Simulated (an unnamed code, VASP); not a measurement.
# Mg4SiGe: VASP beside the unnamed code

```
CELL_PARAMETERS angstrom
4.50045 0.00000 0.00000
-2.25022 3.89750 0.00000
-2.25022 1.29917 14.75768
ATOMIC_POSITIONS crystal
Mg 0.00020 0.99980 0.00061
Mg 0.37488 0.62512 0.12464
Mg 0.74962 0.25038 0.24885
Mg 0.12429 0.87571 0.37288
Mg 0.49923 0.50077 0.49768
Mg 0.87466 0.12534 0.62399
Mg 0.24983 0.75017 0.74950
Mg 0.62527 0.37473 0.87580
Si 0.68745 0.31255 0.06236
Si 0.43704 0.56296 0.31112
Ge 0.18705 0.81295 0.56114
Ge 0.93745 0.06255 0.81235
```

Alike in both runs: functional PBE; k mesh 6 × 6 × 6; occupations gaussian, width 0.03 eV; no spin polarisation.

The unnamed code relaxed the structure, and its values are those at the end. VASP's run is a single point on that final structure, the one shown.

```csv
,VASP,unnamed code
version,VASP 6.6.1,unnamed code
potentials or method,"VASP PAW PBE potentials, release 64 (Mg, Si, Ge_d)","scalar-relativistic, plane waves, PAW"
plane-wave cutoff (eV),520,420
valence electrons in the cell,52,116
```

|  | VASP | unnamed code | unnamed code less VASP |
| --- | --- | --- | --- |
| gap on the k mesh at the Fermi level (eV) | 0.15 | 0.16 | +0.003 |
| least direct gap on the mesh (eV) | 0.89 | 0.89 | +0.001 |

With one functional, cell and mesh, what is left measures potentials, basis and numerics. VASP's potentials hold 52 valence electrons a cell and the unnamed code's 116, so a difference there can come from the potentials and not from the codes. The unnamed code's warnings: structure snapped to symmetry.

Cost of the runs:

|  | VASP | unnamed code |
| --- | --- | --- |
| wall time | not given | 8.8 s |
| run on | 1 core | 4 threads |
| processor | virtual AMD Turin | AMD EPYC 7R13 (Zen 3) |
| GPUs | none | 1 NVIDIA H100 GPU |
| launch command | `mpirun -np 1 vasp_std > vasp.out` | not recorded |

Each time is that of a single run on a shared host, so it is rough. The unnamed code's time covers its whole relaxation, of 3 steps. The unnamed code was a development build. These times show the scale of the cost.
